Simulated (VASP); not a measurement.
# Sb in VASP: notebook, part 2 of 3

VASP 6.6.1. The steps go on from the part before.

## (3) Single point, PBE+D3(BJ)

This run uses another cell than the first one, of 29.90 Å³/atom.

INCAR reads:

```
PREC     = Accurate       # precision mode
ENCUT    = 520            # plane-wave cutoff, eV
EDIFF    = 1E-7           # SCF threshold, eV
ISMEAR   = -1             # smearing method
SIGMA    = 0.05           # smearing width, eV
LREAL    = False          # projectors in reciprocal space
LASPH    = True           # aspherical terms in the spheres
NELM     = 80             # most SCF steps
ALGO     = Normal         # electronic algorithm
ISIF     = 2              # what is computed and relaxed
LWAVE    = False          # write WAVECAR
LCHARG   = False          # write CHGCAR
GGA      = PE             # functional
IVDW     = 12             # dispersion correction
NBANDS   = 12             # bands
```

KPOINTS reads:

```
Automatic mesh
0
Gamma
  9 6 6
```

POSCAR reads:

```
Sb
1.0
    3.1224020000      0.0000000000      0.0000000000
    0.0000000000      4.3475180000      0.0000000000
   -0.0389150000      0.0000000000      4.4058520000
Sb
2
Direct
    0.0113890000      0.2500000000      0.2411660000
    0.9886110000      0.7500000000      0.7588340000
```

Potentials or basis: VASP PAW PBE potentials, release 64 (Sb).

Launch:

```
$ cat potpaw_PBE.64/Sb/POTCAR > POTCAR
$ mpirun -np 1 vasp_std > vasp.out
```

OUTCAR:

```text
PREC = Accurate
   ENCUT = 520
   EDIFF = 1E-7
   ISMEAR = -1
   LREAL = False
   LASPH = True
   NELM = 80
   ISIF = 2
   GGA = PE
   IVDW = 12
 IVDW          = 12

 ion  position               nearest neighbor table
   1  0.011  0.250  0.241-   2 3.04   2 3.04   2 3.15   2 3.15
   2  0.989  0.750  0.759-   1 3.04   1 3.04   1 3.15   1 3.15

  LATTYP: Found a simple monoclinic cell.
 ALAT       =     3.1224020000
 B/A-ratio  =     1.3923633152
 C/A-ratio  =     1.4111007668
 COS(beta)  =    -0.0088322263

  Lattice vectors:

 A1 = (   3.1224020000,   0.0000000000,   0.0000000000)
 A2 = (   0.0000000000,   4.3475180000,   0.0000000000)
 A3 = (  -0.0389150000,   0.0000000000,   4.4058520000)

Analysis of symmetry for initial positions (statically):
=====================================================================
 Subroutine PRICEL returns:
 Original cell was already a primitive cell.

 Routine SETGRP: Setting up the symmetry group for a
 simple monoclinic supercell.

 Subroutine GETGRP returns: Found  4 space group operations
 (whereof  2 operations were pure point group operations)
 out of a pool of  4 trial point group operations.
[... 179 lines left out ...]
      5       9.2346      0.00000
      6      10.1985      0.00000
      7      10.4250      0.00000
      8      10.5583      0.00000
      9      13.7979      0.00000
     10      14.0889      0.00000
     11      14.4102      0.00000
     12      15.3804      0.00000
[... 331 lines left out ...]
 k-point    24 :       0.3333    0.0000    0.1667
  band No.  band energies     occupation
      1      -3.6148      2.00000
      2       0.5986      2.00000
      3       3.5232      2.00000
      4       5.1648      2.00000
      5       5.3613      2.00000
      6       7.3261      0.27059
      7      10.5224      0.00000
      8      10.7177      0.00000
      9      11.6227      0.00000
     10      13.2607      0.00000
     11      13.5618      0.00000
     12      16.7059      0.00000

 [... further k-points ...]

------------------------ aborting loop because EDIFF is reached ----------------------------------------

 Edisp (eV)   -0.95466

 E8    (eV) :    -0.4452

  FORCE on cell =-STRESS in cart. coord.  units (eV):
  Direction    XX          YY          ZZ          XY          YZ          ZX
  --------------------------------------------------------------------------------------
  -------------------------------------------------------------------------------------
  Total      -0.73330    -0.93155    -0.83208     0.00000     0.00000     0.02962
  in kB     -19.64423   -24.95502   -22.29023     0.00000     0.00000     0.79344
  external pressure =      -22.30 kB  Pullay stress =        0.00 kB

 VOLUME and BASIS-vectors are now :
 -----------------------------------------------------------------------------
  energy-cutoff  :      520.00
  volume of cell :       59.81
      direct lattice vectors                 reciprocal lattice vectors
     3.122402000  0.000000000  0.000000000     0.320266257  0.000000000  0.002828774
     0.000000000  4.347518000  0.000000000     0.000000000  0.230016299  0.000000000
    -0.038915000  0.000000000  4.405852000     0.000000000  0.000000000  0.226970856

 POSITION                                       TOTAL-FORCE (eV/Angst)
 -----------------------------------------------------------------------------------
      0.02618      1.08688      1.06254        -0.028913      0.000000      0.056977
      3.05731      3.26064      3.34331         0.028913     -0.000000     -0.056977
 -----------------------------------------------------------------------------------
    total drift:                               -0.000000      0.000000      0.000000

  FREE ENERGIE OF THE ION-ELECTRON SYSTEM (eV)
  ---------------------------------------------------
  free  energy   TOTEN  =        -9.1247795140 eV

  energy  without entropy=       -9.1117357682  energy(sigma->0) =       -9.11825764
```

Run time: 16 s. Hardware: 1 thread of Intel Xeon 6975P-C (Granite Rapids), shared host; peak memory 0.22 GiB.

What came out:

```yaml
Free_energy: -9.1248 eV
Pressure: -2.2 GPa
Largest_force: 0.064 eV/Å
Band_gap_on_the_k_mesh: zero (bands 5 and 6 overlap by 8.33 eV)
Dispersion_energy_per_atom: -0.477 eV
```

Forces in eV/Å, atoms in the order of the input:
```
Sb  -0.029  0.000  0.057
Sb   0.029  0.000 -0.057
```

Stress tensor (GPa, compression positive):
```
-1.96  0.00  0.08
 0.00 -2.50  0.00
 0.08  0.00 -2.23
```

Levels at points of the mesh, in eV from the Fermi level:
```csv
k point,band 1,band 2,band 3,band 4,band 5,band 6,band 7,band 8,band 9,band 10
"(0.00, 0.00, 0.00)",-12.51,-7.44,-3.70,-3.57,2.00,2.97,3.19,3.32,6.56,6.86
"(0.00, 0.50, 0.00)",-10.71,-10.71,-1.56,-1.56,-0.97,-0.97,4.65,4.65,8.04,8.04
"(0.00, 0.00, 0.50)",-10.95,-10.53,-1.65,-1.13,-1.00,-0.85,4.43,4.81,7.71,7.89
"(0.00, 0.50, 0.50)",-10.06,-10.06,-5.69,-5.69,4.98,4.98,5.25,5.25,8.84,8.84
```

Caveat: three body term missing; spin-orbit coupling is left out, which moves the levels of the heavy elements.

## (4) Single point, PBE

This run uses another cell than the first one, of 30.06 Å³/atom.

INCAR reads:

```
SYSTEM = Sb
PREC = Accurate
ENCUT = 520
EDIFF = 1E-6
ISMEAR = -1
SIGMA = 0.05
LREAL = .FALSE.
LASPH = .TRUE.
NELM = 80
ALGO = Normal
ISIF = 2
LWAVE = .FALSE.
LCHARG = .FALSE.
GGA = PE
NBANDS = 12
```

KPOINTS reads:

```
Automatic mesh
0
G
  9 6 6
  0 0 0
```

POSCAR reads:

```
Sb
1.0
    3.1348568501      0.0000000000      0.0140580073
    0.0000000000      4.3791969344      0.0000000000
   -0.0192337357      0.0000000000      4.3795430703
Sb
2
Direct
    0.0000950595      0.2500000000      0.2500285057
    0.9999049405      0.7500000000      0.7499714943
```

Potentials or basis: VASP PAW PBE potentials, release 64 (Sb).

Launch:

```
$ cat potpaw_PBE.64/Sb/POTCAR > POTCAR
$ mpirun -np 1 vasp_std > vasp.out
```

OUTCAR:

```text
SYSTEM = Sb
   PREC = Accurate
   ENCUT = 520
   EDIFF = 1E-6
   ISMEAR = -1
   LREAL = .FALSE.
   LASPH = .TRUE.
   NELM = 80
   ISIF = 2
   GGA = PE

 ion  position               nearest neighbor table
   1  0.000  0.250  0.250-   2 3.10   2 3.10   2 3.10   2 3.10
   2  1.000  0.750  0.750-   1 3.10   1 3.10   1 3.10   1 3.10

  LATTYP: Found a simple monoclinic cell.
 ALAT       =     3.1348883709
 B/A-ratio  =     1.3969227661
 C/A-ratio  =     1.3970466525
 COS(beta)  =    -0.0000926938

  Lattice vectors:
[... 541 lines left out ...]
      6       7.2268      0.44451
      7      10.4748      0.00000
      8      10.7474      0.00000
      9      11.4649      0.00000
     10      13.2061      0.00000
     11      13.4313      0.00000
     12      16.6194      0.00000

 [... further k-points ...]
[... 5 lines left out ...]
  --------------------------------------------------------------------------------------
  -------------------------------------------------------------------------------------
  Total       -0.0161580     -0.0096293     -0.0098631      0.0000000      0.0000000     -0.0005315
  in kB       -0.4305753     -0.2565984     -0.2628309      0.0000000      0.0000000     -0.0141628
  external PRESSURE =      -0.3166682 kB  Pullay stress =       0.0000000 kB

 VOLUME and BASIS-vectors are now :
 -----------------------------------------------------------------------------
  energy-cutoff  :      520.00
  volume of cell :       60.12
      direct lattice vectors                 reciprocal lattice vectors
     3.134856850  0.000000000  0.014058007     0.318987550  0.000000000  0.001400905
     0.000000000  4.379196934  0.000000000     0.000000000  0.228352370  0.000000000
    -0.019233736  0.000000000  4.379543070    -0.001023926  0.000000000  0.228329826

 POSITION                                       TOTAL-FORCE (eV/Angst)
 -----------------------------------------------------------------------------------
     -0.00451      1.09480      1.09501        -0.000238      0.000000     -0.000246
      3.12013      3.28440      3.29859         0.000238      0.000000      0.000246
 -----------------------------------------------------------------------------------
    total drift:                               -0.000000      0.000000      0.000000

  FREE ENERGIE OF THE ION-ELECTRON SYSTEM (eV)
  ---------------------------------------------------
  free  energy   TOTEN  =        -8.1734779525 eV

  energy  without entropy=       -8.1602907657  energy(sigma->0) =       -8.16688436
```

It took 15 s on 1 thread of Intel Xeon 6975P-C (Granite Rapids), shared host; peak memory 0.21 GiB.

Results:

```yaml
Free_energy: -8.1735 eV
Pressure: 0.0 GPa
Band_gap_on_the_k_mesh: zero (bands 5 and 6 overlap by 8.22 eV)
```

Caveat: spin-orbit coupling is left out, which moves the levels of the heavy elements.

## (5) Relaxation of cell and atoms, PBE

This run uses another cell than the first one, of 29.90 Å³/atom.

INCAR reads:

```
PREC = Accurate
ENCUT = 600
EDIFF = 1E-7
ISMEAR = -1
SIGMA = 0.05
LREAL = F
LASPH = T
NELM = 60
ALGO = Normal
ISIF = 3
LWAVE = F
LCHARG = F
GGA = PE
IBRION = 2
NSW = 60
EDIFFG = -0.01
```

KPOINTS reads:

```
Automatic mesh
0
Gamma
  9 6 6
```

POSCAR reads:

```
Sb
1.0
    3.1224020000      0.0000000000      0.0000000000
    0.0000000000      4.3475180000      0.0000000000
   -0.0389150000      0.0000000000      4.4058520000
Sb
2
Direct
    0.0113890000      0.2500000000      0.2411660000
    0.9886110000      0.7500000000      0.7588340000
```

Potentials or basis: VASP PAW PBE potentials, release 64 (Sb).

Launch:

```
$ cat potpaw_PBE.64/Sb/POTCAR > POTCAR
$ mpirun -np 1 vasp_std > vasp.out
```

OUTCAR:

```text
PREC = Accurate
   ENCUT = 600
   EDIFF = 1E-7
   ISMEAR = -1
   LREAL = F
   LASPH = T
   NELM = 60
   ISIF = 3
   GGA = PE
   IBRION = 2
   NSW = 60
   EDIFFG = -0.01

 ion  position               nearest neighbor table
   1  0.011  0.250  0.241-   2 3.04   2 3.04   2 3.15   2 3.15
   2  0.989  0.750  0.759-   1 3.04   1 3.04   1 3.15   1 3.15

  LATTYP: Found a simple monoclinic cell.
 ALAT       =     3.1224020000
 B/A-ratio  =     1.3923633152
 C/A-ratio  =     1.4111007668
 COS(beta)  =    -0.0088322263

  Lattice vectors:

 A1 = (   3.1224020000,   0.0000000000,   0.0000000000)
 A2 = (   0.0000000000,   4.3475180000,   0.0000000000)
 A3 = (  -0.0389150000,   0.0000000000,   4.4058520000)

Analysis of symmetry for initial positions (statically):
=====================================================================
 Subroutine PRICEL returns:
 Original cell was already a primitive cell.
[... 366 lines left out ...]

 val. band max:        7.1463451259   @ k =   0.0000   0.1667   0.3333
 cond. band min:       7.1806881699   @ k =  -0.4444   0.3333   0.1667
 fundamental gap:      0.0343430440
 Fermi energy:         7.1686738244

 k-point     1 :       0.0000    0.0000    0.0000
  band No.  band energies     occupation
      1      -5.2916      2.00000
      2      -0.2478      2.00000
      3       3.4842      2.00000
      4       3.6378      2.00000
      5       9.2693      0.00000
      6      10.0574      0.00000
      7      10.3752      0.00000
      8      10.4403      0.00000
      9      13.8456      0.00000
[... 265 lines left out ...]
 k-point    24 :       0.3333    0.0000    0.1667
  band No.  band energies     occupation
      1      -3.6613      2.00000
      2       0.5589      2.00000
      3       3.4890      2.00000
      4       5.1139      2.00000
      5       5.2762      2.00000
      6       7.2210      0.51965
      7      10.4812      0.00000
      8      10.7960      0.00000
      9      11.4368      0.00000

 [... further k-points ...]
[... 5 lines left out ...]
  --------------------------------------------------------------------------------------
  -------------------------------------------------------------------------------------
  Total       -0.0183292      0.0122927     -0.0042297      0.0000000      0.0000000     -0.0019239
  in kB       -0.4886025      0.3276869     -0.1127506      0.0000000      0.0000000     -0.0512856
  external PRESSURE =      -0.0912221 kB  Pullay stress =       0.0000000 kB
[... 17 lines left out ...]
  FREE ENERGIE OF THE ION-ELECTRON SYSTEM (eV)
  ---------------------------------------------------
  free  energy   TOTEN  =        -8.1732799644 eV

  energy  without entropy=       -8.1601863532  energy(sigma->0) =       -8.16673316

 reached required accuracy - stopping structural energy minimisation
```

OSZICAR:

```text
N       E                     dE             d eps       ncg     rms          rms(c)
DAV:   1     0.380303536198E+02    0.38030E+02   -0.39000E+03  2016   0.980E+02
DAV:   2    -0.657802943256E+01   -0.44608E+02   -0.43600E+02  2886   0.127E+02
[... 153 lines left out ...]
       N       E                     dE             d eps       ncg     rms          rms(c)
DAV:   1    -0.817328011701E+01   -0.38643E-04   -0.66442E-03  2150   0.510E-01    0.332E-02
DAV:   2    -0.817328271788E+01   -0.26009E-05   -0.13829E-04  2375   0.916E-02    0.202E-02
DAV:   3    -0.817327979933E+01    0.29185E-05   -0.16666E-05  2274   0.263E-02    0.355E-03
DAV:   4    -0.817327997829E+01   -0.17895E-06   -0.69012E-07  2354   0.624E-03    0.219E-03
DAV:   5    -0.817327996440E+01    0.13890E-07   -0.98902E-08  1195   0.241E-03
  23 F= -.81732800E+01 E0= -.81667332E+01  d E =-.797426E-04
```

CONTCAR:

```text
Sb
   1.00000000000000
     3.1347639082606800    0.0000000000000000    0.0145483516832386
     0.0000000000000000    4.3495419223069840    0.0000000000000000
    -0.0185637015051123    0.0000000000000000    4.4080062941500389
  Sb
     2
Direct
     0.9983897853928568    0.2500000000000000    0.2479184284804254
     0.0016102146071431    0.7500000000000000    0.7520815715195748

  0.00000000E+00  0.00000000E+00  0.00000000E+00
  0.00000000E+00  0.00000000E+00  0.00000000E+00
```

Run time: 3.9 min. Hardware: 1 thread of Intel Xeon 6975P-C (Granite Rapids), shared host; peak memory 0.25 GiB.

What came out:

| Item | Value |
| --- | --- |
| Free energy | -8.1733 eV |
| Relaxed volume | 30.05 Å³/atom |
| Relaxed cell | a = 3.135 Å, b = 4.350 Å, c = 4.408 Å, α = 90.00°, β = 89.98°, γ = 90.00° |
| Space group after relaxing (to 0.1 Å) | Pm-3m (No. 221) |
| Energy gained by relaxing | 1.6 meV/atom |
| Ionic steps | 23 |
| Pressure after relaxing | 0.0 GPa |
| Largest force after relaxing | 0.009 eV/Å |
| Band gap on the k mesh | zero (bands 5 and 6 overlap by 8.22 eV) |

Forces in eV/Å, atoms in the order of the input:
```
Sb   0.004  0.000  0.008
Sb  -0.004  0.000 -0.008
```

Step by step:
```csv
step,energy change (eV),largest force (eV/Å),pressure (GPa),volume (Å³)
1,0.0000,0.0611,0.41,59.81
2,-0.0011,0.0377,-0.19,60.47
3,-0.0011,0.0402,-0.12,60.39
4,-0.0015,0.0349,-0.06,60.31
5,-0.0016,0.0296,0.01,60.23
6,-0.0020,0.0273,0.02,60.19
7,-0.0025,0.0191,0.04,60.07
8,-0.0026,0.0169,0.04,60.04
9,-0.0027,0.0133,-0.06,60.15
10,-0.0027,0.0119,-0.13,60.22
11,-0.0027,0.0108,-0.11,60.19
12,-0.0028,0.0083,-0.05,60.13
13,-0.0029,0.0039,0.06,60.00
14,-0.0029,0.0055,0.02,60.05
15,-0.0029,0.0041,0.02,60.05
16,-0.0030,0.0022,0.02,60.04
17,-0.0030,0.0015,0.00,60.06
18,-0.0030,0.0010,-0.05,60.13
19,-0.0030,0.0058,-0.15,60.26
20,-0.0031,0.0031,-0.09,60.18
21,-0.0031,0.0037,-0.09,60.18
22,-0.0031,0.0055,-0.06,60.15
23,-0.0031,0.0091,-0.01,60.10
```

Final structure:
```
Sb
1.0
     3.13476    0.00000    0.01455
     0.00000    4.34954    0.00000
    -0.01856    0.00000    4.40801
Sb
2
Direct
  0.99839 0.25000 0.24792
  0.00161 0.75000 0.75208
```

Caveat: spin-orbit coupling is left out, which moves the levels of the heavy elements.

[end of part 2 of 3]

The gap in the log of VASP goes by the Fermi energy; the results here count the filled bands.